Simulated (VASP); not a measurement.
A run of VASP 6.6.1:

Contents of INCAR:

```
ALGO = Normal
EDIFF = 1E-6
ENCUT = 600
GGA = PE
GGA_COMPAT = F
ISIF = 2
ISMEAR = 0
LASPH = T
LCHARG = F
LREAL = F
LWAVE = F
NBANDS = 20
NELM = 120
PREC = Accurate
SIGMA = 0.1
```

KPOINTS

```
k-points
0
Gamma
  8 8 8
```

Contents of POSCAR:

```
Mg3C
1.0
    5.1274674535      0.0000000000      0.0000000000
    0.0000000000      5.1274674535      0.0000000000
    0.0000000000      0.0000000000      5.1274674535
Mg C
6 2
Direct
    0.0000000000      0.5000000000      0.2500000000
    0.0000000000      0.5000000000      0.7500000000
    0.2500000000      0.0000000000      0.5000000000
    0.7500000000      0.0000000000      0.5000000000
    0.5000000000      0.7500000000      0.0000000000
    0.5000000000      0.2500000000      0.0000000000
    0.0000000000      0.0000000000      0.0000000000
    0.5000000000      0.5000000000      0.5000000000
```

Potentials or basis: VASP PAW PBE potentials, release 64 (Mg, C).

Run with:

```console
$ cat potpaw_PBE.64/Mg/POTCAR potpaw_PBE.64/C/POTCAR > POTCAR
$ mpirun -np 1 vasp_std > vasp.out
```

Hardware: 1 thread of Intel Xeon 8481C, with other jobs on the host.

Q: How long does it take, and how much memory?

A: Run time: 3.6 min on 1 thread of Intel Xeon 8481C, with other jobs on the host, peak memory 0.31 GiB. Counts: scf iterations 14, k points 35.
